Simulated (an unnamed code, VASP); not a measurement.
Ti in VASP and in the unnamed code

```
Ti
1.0
     3.10203    0.00000    0.00000
    -1.55102    2.68644    0.00000
     0.00000    0.00000    4.17309
Ti
2
Cartesian
  0.0000 1.7910 1.0433
  1.5510 0.8955 3.1298
```

Alike in both runs: task single point; functional PBE; k mesh 24 × 24 × 14; occupations gaussian, width 0.15 eV; no spin polarisation.

```csv
,VASP,unnamed code
version,VASP 6.6.1,unnamed code
potentials or method,"VASP PAW PBE potentials, release 64 (Ti_sv)","scalar-relativistic, plane waves, PAW"
plane-wave cutoff (eV),520,420
valence electrons in the cell,24,24
```

```tsv
	VASP	unnamed code	unnamed code less VASP
gap on the k mesh at the Fermi level (eV)	none	none	-
pressure (GPa)	0.6	0.9	+0.33
traceless stress, the component that is largest in VASP (GPa)	9.27	9.29	+0.028
```

A gap of «none» marks a metal or a gap that the smearing closes. With one functional, cell and mesh, what is left measures potentials, basis and numerics.

Time and hardware:

|  | VASP | unnamed code |
| --- | --- | --- |
| wall time | not given | 13 s |
| run on | 1 core | 1 thread |
| processor | Intel Xeon 6975P-C (Granite Rapids) | Arm Neoverse V1 |
| launch command | `mpirun -np 1 vasp_std > vasp.out` | `dft run input.yaml --threads 1 --pin off --max-ram 2560MiB --backend cpu --events-out ev --progress --plain --runs-dir out` |

Each run was timed once on a host shared with other jobs, which can slow it. A time includes anything else that the run computed. The unnamed code was a development build.
